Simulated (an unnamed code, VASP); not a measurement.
## Sr3Zn2H in VASP and in the unnamed code

```
Sr Zn H
1.0
     3.77618    0.00000    0.00000
     0.00000    3.77618    0.00000
     0.00000    0.00000    8.02977
Sr Zn H
3 2 1
Direct
  0.50000 0.00000 0.99985
  0.00000 0.50000 0.99985
  0.50000 0.50000 0.37714
  0.50000 0.50000 0.73655
  0.00000 0.00000 0.26487
  0.00000 0.00000 0.62175
```

Change from the starting cell: species swapped into the Zr2As3Se type (P4mm, No. 99).

Alike in both runs: task relaxation of cell and atoms; functional PBE; k mesh 4 × 4 × 2; occupations gaussian, width 0.1 eV; no spin polarisation.

|  | VASP | unnamed code |
| --- | --- | --- |
| version | VASP 6.6.1 | unnamed code |
| potentials or method | VASP PAW PBE potentials, release 64 (Sr_sv, Zn, H), cutoff 600 eV | scalar-relativistic, plane waves, PAW |
| valence electrons in the cell | 55 | 55 |

VASP gave:

```
gap on the k mesh at the Fermi level, each at its own relaxed structure (eV) : none
relaxed volume (Å³/atom)                                                     : 36.70
relaxed length of the cell vector where the two differ most in proportion (Å)              : 6.549
```

Task: Estimate the unnamed code's values.

Result: gap on the k mesh at the Fermi level, each at its own relaxed structure (eV): none; relaxed volume (Å³/atom): 37.65; relaxed length of the cell vector where the two differ most in proportion (Å): 8.778.

A gap of «none» marks a metal or a gap that the smearing closes. One of these differences is far larger than is usual between the two programs; its cause wasn't traced.

The k mesh is coarse, so the values compare programs but aren't converged. Noted on VASP's run: the volume moved by over 15 %.

Run times:

|  | VASP | unnamed code |
| --- | --- | --- |
| wall time | not given | 106 s |
| run on | 1 core | 1 thread |
| processor | AMD EPYC 9R45 (Zen 5) | Arm Neoverse V2 |
| launch command | `mpirun -np 1 vasp_std > vasp.out` | `dft run input.yaml --threads 1 --pin off --max-ram 2560MiB --backend cpu --events-out ev --progress --plain --runs-dir out` |

Each time is that of a single run on a host shared with other jobs, which can slow it. The unnamed code's time covers its whole relaxation, of 18 steps. The unnamed code was a development build. These times show the scale of the cost.
